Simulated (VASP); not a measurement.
Here is a VASP 6.6.1 calculation.

Contents of INCAR:

```
PREC     = Accurate       # precision mode
ENCUT    = 500            # plane-wave cutoff, eV
EDIFF    = 1E-7           # SCF threshold, eV
ISMEAR   = 0              # smearing method
SIGMA    = 0.2            # smearing width, eV
LREAL    = F              # projectors in reciprocal space
LASPH    = T              # aspherical terms in the spheres
NELM     = 120            # most SCF steps
ALGO     = Normal         # electronic algorithm
ISIF     = 3              # what is computed and relaxed
LWAVE    = F              # write WAVECAR
LCHARG   = F              # write CHGCAR
GGA      = PE             # functional
IBRION   = 2              # ionic algorithm
NSW      = 36             # ionic steps
EDIFFG   = -0.08          # ionic threshold
GGA_COMPAT= F            
NELMIN   = 4
```

The input KPOINTS:

```
regular mesh
0
Gamma
  3 3 3
```

Contents of POSCAR:

```
Zn3S4
1.0
    5.1000000000      0.0000000000      0.0000000000
    0.0000000000      5.1000000000      0.0000000000
    0.0000000000      0.0000000000      5.1000000000
Zn S
3 4
Direct
    0.5000000000      0.0000000000      0.5000000000
    0.0000000000      0.5000000000      0.5000000000
    0.5000000000      0.5000000000      0.0000000000
    0.7500000000      0.7500000000      0.2500000000
    0.2500000000      0.2500000000      0.2500000000
    0.7500000000      0.2500000000      0.7500000000
    0.2500000000      0.7500000000      0.7500000000
```

Potentials or basis: VASP PAW PBE potentials, release 64 (Zn, S).

Launch:

```console
$ cat potpaw_PBE.64/Zn/POTCAR potpaw_PBE.64/S/POTCAR > POTCAR
$ mpirun -np 1 vasp_std > vasp.out
```

Estimate the band gap on the k mesh.

zero (bands 30 and 31 overlap by 0.52 eV).

Predict the relaxed volume.

21.57 Å³/atom.

Predict the space group after relaxing (to 0.1 Å).

P-43m (No. 215).

What does it give for the relaxed cell?

a = 5.325 Å, b = 5.325 Å, c = 5.325 Å, α = 90.00°, β = 90.00°, γ = 90.00°.

Step by step:
| step | energy change (eV) | largest force (eV/Å) | pressure (GPa) | volume (Å³) |
| --- | --- | --- | --- | --- |
| 1 | 0.0000 | 1.1353 | 11.69 | 132.65 |
| 2 | -0.5365 | 0.3316 | -3.73 | 161.02 |
| 3 | -0.6733 | 0.0597 | -0.07 | 151.01 |

Caveat: the k points lie up to 0.39 Å⁻¹ apart in the final cell, too coarse for converged energies and pressures of a metal; the cell differs from its parent crystal (atoms taken out); semilocal functionals underestimate gaps, and a narrow one can read as zero.

The PBE cell relaxation behind this (7 atoms in its input) took 3 min of wall time on one MPI rank of Intel Xeon (Emerald Rapids). The host was shared with other jobs.
